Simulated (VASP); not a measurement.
**W8C9F3: single point with PBEsol**

W8C9F3, a slab with vacuum:

```
W C F
1.0
     5.77632    0.00000    0.00000
    -2.88816    5.00244    0.00000
     0.00000    0.00000   16.23846
W C F
8 9 3
Direct
  0.00000 0.00000 0.06158
  0.99971 0.00028 0.23626
  0.00000 0.50000 0.06158
  0.99972 0.49942 0.23626
  0.50000 0.00000 0.06158
  0.50058 0.00029 0.23626
  0.50000 0.50000 0.06158
  0.50001 0.50000 0.23551
  0.33335 0.16671 0.14211
  0.33224 0.16443 0.30418
  0.33336 0.66665 0.14211
  0.33221 0.66776 0.30418
  0.83333 0.16667 0.14340
  0.83334 0.16666 0.31428
  0.83329 0.66664 0.14211
  0.83557 0.66780 0.30418
  0.83336 0.16666 0.40729
  0.70656 0.91677 0.43853
  0.08326 0.28975 0.43853
  0.71028 0.29347 0.43853
```

```yaml
Program: VASP 6.6.1
Task: single point
Functional: PBEsol
Potentials_or_basis: VASP PAW PBE potentials, release 64 (W_sv, C_h, F_h)
Cutoff: 1010 eV
k_mesh: 3 × 3 × 1
Occupations: fermi-dirac, width 0.15 eV
Spin: no spin polarisation
Dipole_correction: no
Further_INCAR_settings: LREAL = Auto; ALGO = Normal; EDIFF = 1e-06; NBANDS = 100; NELMDL = -8
```

```yaml
Largest_force: 0.231 eV/Å
Band_gap_on_the_k_mesh: zero (an odd number of electrons rules out a gap without spin polarisation)
```

Forces on the atoms (eV/Å):
```
W   -0.105  0.061 -0.005
W   -0.016  0.009 -0.011
W    0.000 -0.121 -0.005
W    0.000 -0.019 -0.011
W    0.105  0.060 -0.005
W    0.017  0.010 -0.011
W    0.000  0.000 -0.231
W    0.000  0.000 -0.036
C    0.000  0.000  0.000
C    0.000  0.002  0.081
C    0.000  0.000  0.000
C    0.001 -0.001  0.081
C    0.000  0.000 -0.003
C    0.000  0.000  0.054
C    0.000  0.000  0.000
C   -0.001 -0.001  0.081
C    0.000  0.000 -0.058
F    0.003 -0.072  0.026
F    0.061  0.039  0.026
F   -0.064  0.033  0.026
```

Levels at points of the mesh, in eV from the Fermi level:
| k point | band 81 | band 82 | band 83 | band 84 | band 85 | band 86 | band 87 | band 88 | band 89 | band 90 |
| --- | --- | --- | --- | --- | --- | --- | --- | --- | --- | --- |
| (0.00, 0.00, 0.00) | -0.56 | 0.27 | 0.27 | 0.49 | 0.49 | 0.53 | 1.32 | 1.42 | 1.42 | 2.27 |

It took 51 min on 1 thread of Intel(R) Xeon(R) Platinum 8259CL CPU @ 2.50GHz (Skylake/Cascade Lake), with other jobs on the host, peak memory 1.4 GiB.

Caveat: the k points lie up to 0.42 Å⁻¹ apart, too coarse for converged energies and pressures of a metal; there is no dipole correction, which matters where the two faces differ; the PAW data sets were made with another functional, which shifts forces and pressure a little; spin-orbit coupling is left out, which moves the levels of the heavy elements; an odd number of electrons without spin polarisation forces a metal; a magnetic or distorted state may lie lower.
